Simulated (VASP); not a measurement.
# TaSe2 in VASP: a series of runs, part 2 of 2

VASP 6.6.1.

**3. Single point, PBE (plane stretched by 1.06)**

INCAR reads:

```
ALGO = Normal
DIPOL = 0.5 0.5 0.500
EDIFF = 1E-6
ENCUT = 400
GGA = PE
GGA_COMPAT = F
IDIPOL = 3
ISIF = 2
ISMEAR = -1
LASPH = T
LCHARG = F
LDIPOL = T
LREAL = F
LWAVE = F
NBANDS = 18
NELM = 120
NELMDL = -8
PREC = Accurate
SIGMA = 0.05
```

KPOINTS reads:

```
k-points
0
Gamma
  9 9 1
```

POSCAR reads:

```
TaSe2
1.0
    3.6827115367      0.0000000000      0.0000000000
   -1.8413557683      3.1893217456      0.0000000000
    0.0000000000      0.0000000000     19.3479000000
Ta Se
1 2
Direct
    0.0000000000      0.0000000000      0.5000000000
    0.3333333333      0.6666666667      0.5865192233
    0.3333333333      0.6666666667      0.4134807767
```

Potentials or basis: VASP PAW PBE potentials, release 64 (Ta_pv, Se).

Command:

```sh
$ cat potpaw_PBE.64/Ta_pv/POTCAR potpaw_PBE.64/Se/POTCAR > POTCAR
$ mpirun -np 1 vasp_std > vasp.out
```

OUTCAR:

```text
EDIFF = 1E-6
   ENCUT = 400
   GGA = PE
   ISIF = 2
   ISMEAR = -1
   LASPH = T
   LREAL = F
   NELM = 120
   NELMDL = -8
   PREC = Accurate

 ion  position               nearest neighbor table
   1  0.000  0.000  0.500-   2 2.71   3 2.71   2 2.71   3 2.71   2 2.71   3 2.71
   2  0.333  0.667  0.587-   1 2.71   1 2.71   1 2.71
   3  0.333  0.667  0.413-   1 2.71   1 2.71   1 2.71

  LATTYP: Found a hexagonal cell.
 ALAT       =     3.6827115367
 C/A-ratio  =     5.2537104270

  Lattice vectors:

 A1 = (   3.6827115367,   0.0000000000,   0.0000000000)
 A2 = (  -1.8413557683,   3.1893217456,   0.0000000000)
 A3 = (   0.0000000000,   0.0000000000,  19.3479000000)

Analysis of symmetry for initial positions (statically):
=====================================================================
 Subroutine PRICEL returns:
 Original cell was already a primitive cell.

 Routine SETGRP: Setting up the symmetry group for a
 hexagonal supercell.

 Subroutine GETGRP returns: Found 12 space group operations
 (whereof 12 operations were pure point group operations)
 out of a pool of 24 trial point group operations.

The static configuration has the point symmetry D_3h.

Analysis of symmetry for dynamics (positions and initial velocities):
=====================================================================
 Subroutine PRICEL returns:
 Original cell was already a primitive cell.

 Routine SETGRP: Setting up the symmetry group for a
 hexagonal supercell.

 Subroutine GETGRP returns: Found 12 space group operations
 (whereof 12 operations were pure point group operations)
 out of a pool of 24 trial point group operations.

The dynamic configuration has the point symmetry D_3h.

 Subroutine INISYM returns: Found 12 space group operations
[... 107 lines left out ...]
  volume/ion in A,a.u.               =      75.75       511.18
  Fermi-wavevector in a.u.,A,eV,Ry     =   0.762929  1.441727  7.919417  0.582061
  Thomas-Fermi vector in A             =   1.862499
   LORBIT       =      0    0 simple, 1 ext, 2 COOP (PROOUT), +10 PAW based schemes
   GGA     = PE    functional components
   LHFCALC =     F    Hartree Fock is set to
   AEXX    =    0.0000 exact exchange contribution
   IVDW    =     0    specifies the selected vdW correction
   LEPSILON=     F    determine dielectric tensor
   LRPA    =     F    only Hartree local field effects (RPA)
 non-spin polarized calculation
  energy-cutoff  :      400.00
  volume of cell :      227.25
 maximum number of plane-waves:      4164
   NGX = 13   NGY = 13   NGZ = 63

 dipolmoment           0.000000      0.000000      0.000000 electrons x Angstroem

 number of electron      22.9999995 magnetization

 dipolmoment           0.000000      0.000000     -0.000000 electrons x Angstroem

 Free energy of the ion-electron system (eV)
  ---------------------------------------------------
  ext. energy  EPLUGINS =         0.00000000
  ---------------------------------------------------
  free energy    TOTEN  =       -20.94566128 eV

  energy without entropy =      -20.92148923  energy(sigma->0) =      -20.93357526

 E-fermi :  -2.6736     XC(G=0):  -3.7306

 val. band max:       -2.6846575488   @ k =   0.4444   0.1111   0.0000
 cond. band min:      -2.5154281898   @ k =   0.2222   0.0000   0.0000
 fundamental gap:      0.1692293590
 Fermi energy:        -2.6736281018

 k-point     1 :       0.0000    0.0000    0.0000
  band No.  band energies     occupation
      1     -37.7417      2.00000
      2     -37.7417      2.00000
      3     -37.7225      2.00000
      4     -16.1404      2.00000
      5     -15.1050      2.00000
      6      -7.5492      2.00000
[... 229 lines left out ...]
      5     -14.5951      2.00000
      6      -6.9108      2.00000
[... 10 lines left out ...]
     17       3.0577      0.00000
     18       3.3140      0.00000

------------------------ aborting loop because EDIFF is reached ----------------------------------------

 vacuum level on the upper side and lower side of the slab       (xc-potential included)        -0.111        -0.111

  FORCE on cell =-STRESS in cart. coord.  units (eV):
  Direction    XX          YY          ZZ          XY          YZ          ZX
  --------------------------------------------------------------------------------------
  -------------------------------------------------------------------------------------
  Total       -5.3054898     -5.3054898     -2.6207913     -0.0000000      0.0000000      0.0000000
  in kB      -37.4055629    -37.4055629    -18.4774973     -0.0000000      0.0000000      0.0000000
  external PRESSURE =     -31.0962077 kB  Pullay stress =       0.0000000 kB

 VOLUME and BASIS-vectors are now :
 -----------------------------------------------------------------------------
  energy-cutoff  :      400.00
  volume of cell :      227.25
      direct lattice vectors                 reciprocal lattice vectors
     3.682711537  0.000000000  0.000000000     0.271539052  0.156773145  0.000000000
    -1.841355768  3.189321746  0.000000000     0.000000000  0.313546290  0.000000000
     0.000000000  0.000000000 19.347900000     0.000000000  0.000000000  0.051685196

 POSITION                                       TOTAL-FORCE (eV/Angst)
 -----------------------------------------------------------------------------------
      0.00000      0.00000      9.67395        -0.000000      0.000000      0.000000
     -0.00000      2.12621     11.34792        -0.000000     -0.000000     -0.776560
     -0.00000      2.12621      7.99998         0.000000     -0.000000      0.776560
 -----------------------------------------------------------------------------------
    total drift:                                0.000001     -0.000000     -0.000000

  FREE ENERGIE OF THE ION-ELECTRON SYSTEM (eV)
  ---------------------------------------------------
  free  energy   TOTEN  =       -20.9456612833 eV

  energy  without entropy=      -20.9214892326  energy(sigma->0) =      -20.93357526

 vacuum level on the upper side and lower side of the slab         2.767         2.767
```

OSZICAR:

```text
N       E                     dE             d eps       ncg     rms          rms(c)
DAV:   1     0.101989391412E+03    0.10199E+03   -0.93182E+03   536   0.776E+02
DAV:   2    -0.117072200852E+02   -0.11370E+03   -0.11206E+03   564   0.174E+02
DAV:   3    -0.224196400591E+02   -0.10712E+02   -0.10617E+02   602   0.504E+01
[... 17 lines left out ...]
DAV:  21    -0.209456460870E+02   -0.10991E-04   -0.43022E-07   398   0.285E-03    0.132E-03
DAV:  22    -0.209456555773E+02   -0.94903E-05   -0.38789E-07   438   0.199E-03    0.323E-04
DAV:  23    -0.209456595334E+02   -0.39562E-05   -0.14733E-07   410   0.998E-04    0.333E-04
DAV:  24    -0.209456611227E+02   -0.15893E-05   -0.66732E-08   370   0.582E-04    0.207E-04
DAV:  25    -0.209456612833E+02   -0.16061E-06   -0.32902E-09   262   0.172E-04
   1 F= -.20945661E+02 E0= -.20933575E+02  d E =-.241721E-01
```

stdout:

```text
POSCAR found type information on POSCAR TaSe
 POSCAR found :  2 types and       3 ions
 scaLAPACK will be used
 LDA part: xc-table for (Slater+PW92), standard interpolation
 POSCAR, INCAR and KPOINTS ok, starting setup
 FFT: planning ... GRIDC
 FFT: planning ... GRID_SOFT
 FFT: planning ... GRID
 WAVECAR not read
 entering main loop
```

It took 64 s on 1 thread of Intel Xeon (Emerald Rapids), shared host; peak memory 0.27 GiB.

Results:

```yaml
Free_energy: -20.9457 eV
Largest_force: 0.777 eV/Å
Band_gap_on_the_k_mesh: zero (an odd number of electrons rules out a gap without spin polarisation)
```

Forces in eV/Å, atoms in the order of the input:
```
Ta   0.000  0.000  0.000
Se   0.000  0.000 -0.777
Se   0.000  0.000  0.777
```

Caveat: the cell differs from its parent crystal (plane stretched by 1.06); spin-orbit coupling is left out, which moves the levels of the heavy elements; an odd number of electrons without spin polarisation forces a metal; a magnetic or distorted state may lie lower.

**4. Single point, PBE (plane stretched by 1.06)**

INCAR reads:

```
SYSTEM = TaSe2
PREC     = Accurate       ! precision mode
ENCUT    = 400            ! plane-wave cutoff, eV
EDIFF    = 1E-6           ! SCF threshold, eV
ISMEAR   = -1             ! smearing method
SIGMA    = 0.05           ! smearing width, eV
LREAL    = .FALSE.        ! projectors in reciprocal space
LASPH    = .TRUE.         ! aspherical terms in the spheres
NELM     = 120            ! most SCF steps
ALGO     = Normal         ! electronic algorithm
ISIF     = 2              ! what is computed and relaxed
LWAVE    = .FALSE.        ! write WAVECAR
LCHARG   = .FALSE.        ! write CHGCAR
LDIPOL   = .TRUE.       
IDIPOL   = 3            
DIPOL    = 0.5 0.5 0.500
GGA      = PE             ! functional
NBANDS   = 18             ! bands
GGA_COMPAT= .FALSE.      
NELMDL   = -8
```

KPOINTS reads:

```
Automatic mesh
0
G
  9 9 1
  0 0 0
```

POSCAR is that of step 3.

Command:

```sh
$ cat potpaw_PBE.64/Ta_pv/POTCAR potpaw_PBE.64/Se/POTCAR > POTCAR
$ mpirun -np 1 vasp_std > vasp.out
```

It took 52 s on 1 thread of Intel Xeon 8481C, shared host; peak memory 0.27 GiB.

Results (log left out):

| Item | Value |
| --- | --- |
| Free energy | -20.9457 eV |
| Largest force | 0.777 eV/Å |
| Band gap on the k mesh | zero (an odd number of electrons rules out a gap without spin polarisation) |

Forces on the atoms (eV/Å):
```
Ta   0.000  0.000  0.000
Se   0.000  0.000 -0.777
Se   0.000  0.000  0.777
```

Levels at points of the mesh, in eV from the Fermi level:
| k point | band 8 | band 9 | band 10 | band 11 | band 12 | band 13 | band 14 | band 15 |
| --- | --- | --- | --- | --- | --- | --- | --- | --- |
| (0.00, 0.00, 0.00) | -2.10 | -1.17 | -1.17 | -1.17 | 0.82 | 2.63 | 2.63 | 2.77 |

Caveat: the cell differs from its parent crystal (plane stretched by 1.06); spin-orbit coupling is left out, which moves the levels of the heavy elements; an odd number of electrons without spin polarisation forces a metal; a magnetic or distorted state may lie lower.

**5. Single point, PBE**

INCAR reads:

```
PREC = Accurate
ENCUT = 400
EDIFF = 1E-6
ISMEAR = -1
SIGMA = 0.05
LREAL = False
LASPH = True
NELM = 120
ALGO = Normal
ISIF = 2
LWAVE = False
LCHARG = True
LDIPOL = True
IDIPOL = 3
DIPOL = 0.5 0.5 0.500
GGA = PE
LELF = True
LVHAR = True
LVACPOTAV = True
NBANDS = 18
GGA_COMPAT = False
NELMDL = -8
```

KPOINTS reads:

```
regular mesh
0
Gamma
  12 12 1
```

POSCAR reads:

```
TaSe2
1.0
    3.4742561667      0.0000000000      0.0000000000
   -1.7371280833      3.0087940996      0.0000000000
    0.0000000000      0.0000000000     19.3479000000
Ta Se
1 2
Direct
    0.0000000000      0.0000000000      0.5000000000
    0.3333333333      0.6666666667      0.5865192233
    0.3333333333      0.6666666667      0.4134807767
```

Command:

```sh
$ cat potpaw_PBE.64/Ta_pv/POTCAR potpaw_PBE.64/Se/POTCAR > POTCAR
$ mpirun -np 1 vasp_std > vasp.out
```

Wall time 64 s (1 thread of Intel Xeon 8481C, shared host); peak memory 0.26 GiB.

It converged, with:

| Property | Result |
| --- | --- |
| Free energy | -21.2652 eV |
| Largest force | 0.047 eV/Å |
| Band gap on the k mesh | zero (an odd number of electrons rules out a gap without spin polarisation) |

Forces on the atoms (eV/Å):
```
Ta   0.000  0.000  0.000
Se   0.000  0.000  0.047
Se   0.000  0.000 -0.047
```

Levels at points of the mesh, in eV from the Fermi level:
```csv
k point,band 8,band 9,band 10,band 11,band 12,band 13,band 14,band 15
"(0.00, 0.00, 0.00)",-1.95,-1.54,-0.90,-0.90,0.71,3.16,3.16,3.27
"(0.50, 0.00, 0.00)",-3.58,-2.49,-1.51,-0.94,-0.35,3.06,3.39,4.05
```

Caveat: spin-orbit coupling is left out, which moves the levels of the heavy elements; an odd number of electrons without spin polarisation forces a metal; a magnetic or distorted state may lie lower.

The gap in the log of VASP goes by the Fermi energy; the results here count the filled bands.